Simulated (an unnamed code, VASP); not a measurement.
## Two plane-wave programs on PbS2

```
CELL_PARAMETERS angstrom
1.91562 1.10599 5.40567
-1.91562 1.10599 5.40567
0.00000 -2.21197 5.40567
ATOMIC_POSITIONS crystal
Pb 0.99876 0.99876 0.99876
S 0.43780 0.43780 0.43780
S 0.23010 0.23010 0.23010
```

Alike in both runs: task single point; functional r2SCAN; k mesh 6 × 6 × 6; occupations fermi-dirac, width 0.02 eV; no spin polarisation.

|  | VASP | unnamed code |
| --- | --- | --- |
| version | VASP 6.6.1 | unnamed code |
| potentials or method | VASP PAW PBE potentials, release 64 (Pb_d, S) | plane waves |
| plane-wave cutoff (eV) | 550 | 500 |
| valence electrons in the cell | 26 | 26 |

```csv
,VASP,unnamed code,unnamed code less VASP
pressure (GPa),0.9,0.9,-0.03
"traceless stress, the component that is largest in VASP (GPa)",0.32,0.33,+0.011
rms of the force components (eV/Å),0.038,0.044,+0.0057
```

VASP's potentials were made for PBE, not for r2SCAN. Atom by atom the forces differ by 0.006 eV/Å (rms over components).

Neither program's run includes spin-orbit coupling.

Run times:

|  | VASP | unnamed code |
| --- | --- | --- |
| wall time | not given | 3.3 s |
| run on | 1 core | 4 threads |
| processor | AMD EPYC 7R43 (Zen 3) | not recorded |
| launch command | `mpirun -np 1 vasp_std > vasp.out` | `dft run input.yaml --threads 4 --pin off --max-ram 3686MiB --backend cpu --events-out ev --progress --plain --runs-dir out` |

Each run was timed once on a shared host, so it is rough. A run may also have computed things that aren't shown. The unnamed code was a development build.
